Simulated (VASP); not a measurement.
Runs of VASP 6.6.1 on GaBAs2. The structure is trigonal, space group R3m (No. 160). Conventional cell: a = 3.695 Å, b = 3.695 Å, c = 18.390 Å, α = 90.00°, β = 90.00°, γ = 120.00°. Within 2.7 Å of B (site symmetry 3m) lie 4 As at 2.07 to 2.23 Å. Within 3.1 Å of Ga (site symmetry 3m) lie 4 As at 2.35 to 2.44 Å. As (site symmetry 3m) has 3 B at 2.23 Å and 1 Ga at 2.44 Å within 2.9 Å. As (site symmetry 3m) has 1 B at 2.07 Å and 3 Ga at 2.35 Å within 2.7 Å. 

```tsv
level	potentials or basis	k mesh	cutoff (eV)	gap on the mesh (eV)	pressure (GPa)	largest force (eV/Å)
LDA	VASP PAW LDA potentials, release 64 (B, Ga_d, As)	4 × 4 × 4	500	(c)	-2.7	0.14
r2SCAN	VASP PAW PBE potentials, release 64 (B, Ga_d, As)	4 × 4 × 4	550	0.61	0.3	0.05
PBE	VASP PAW PBE potentials, release 64 (B, Ga_d, As)	6 × 6 × 6	500	(b)	2.8	0.17
PBE	VASP PAW PBE potentials, release 64 (B, Ga_d, As)	4 × 4 × 4	500	0.34	(a)	0.21
```

Alike in all rows: task single point; no spin polarisation; cell as given; smearing gaussian 0.01 eV.

**Question.** Fill in the values left out.

**Answer.** (a) 3.0; (b) 0.35; (c) 0.33.

Caveats: some runs use coarse meshes; the PAW data sets were made with another functional, which shifts forces and pressure a little (at least some runs).

A k mesh can miss the band edges, and the runs leave out spin-orbit coupling on As, Ga.

Wall time of the runs with 4 atoms in the input: LDA single point, 70 s; PBE single point (2 runs), 1.8 to 2.9 min each; r2SCAN single point, 8 min. They ran on one MPI rank of Intel Xeon 8259CL. Launch command: `mpirun -np 1 vasp_std > vasp.out`. Each time covers all that its run computed. The hosts were shared with other jobs.
